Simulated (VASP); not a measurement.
# AcTe: single point with PBEsol

The system is AcTe.

```
Ac Te
1.0
     0.00000    3.74133    3.74133
     3.74133    0.00000    3.74133
     3.74133    3.74133    0.00000
Ac Te
1 1
Direct
  0.00000 0.00000 0.00000
  0.25000 0.25000 0.25000
```

```json
{"Program": "VASP 6.6.1", "Task": "single point", "Functional": "PBEsol", "Potentials or basis": "VASP PAW PBE potentials, release 64 (Ac, Te)", "Cutoff": "520 eV", "k mesh": "8 × 8 × 8", "Occupations": "gaussian, width 0.05 eV", "Spin": "no spin polarisation"}
```

```yaml
Pressure: -1.4 GPa
Band_gap_on_the_k_mesh: zero (an odd number of electrons rules out a gap without spin polarisation)
```

Levels at points of the mesh, in eV from the Fermi level:
| k point | band 5 | band 6 | band 7 | band 8 | band 9 | band 10 | band 11 | band 12 | band 13 | band 14 |
| --- | --- | --- | --- | --- | --- | --- | --- | --- | --- | --- |
| (0.00, 0.00, 0.00) | -12.01 | -3.72 | -3.72 | -3.72 | -0.82 | 1.01 | 1.01 | 2.64 | 2.64 | 2.64 |
| (0.50, 0.00, 0.00) | -11.58 | -3.97 | -3.44 | -3.44 | 0.73 | 1.17 | 1.23 | 1.23 | 2.10 | 2.10 |
| (0.50, 0.50, 0.00) | -11.43 | -4.44 | -3.00 | -3.00 | -0.35 | 0.58 | 1.92 | 1.92 | 2.04 | 3.10 |

It took 50 s on 1 thread of AMD EPYC 9R45 96-Core Processor (Zen 5), on a shared host, peak memory 0.25 GiB.

Caveat: the PAW data sets were made with another functional, which shifts forces and pressure a little; spin-orbit coupling is left out, which moves the levels of the heavy elements; an odd number of electrons without spin polarisation forces a metal; a magnetic or distorted state may lie lower.
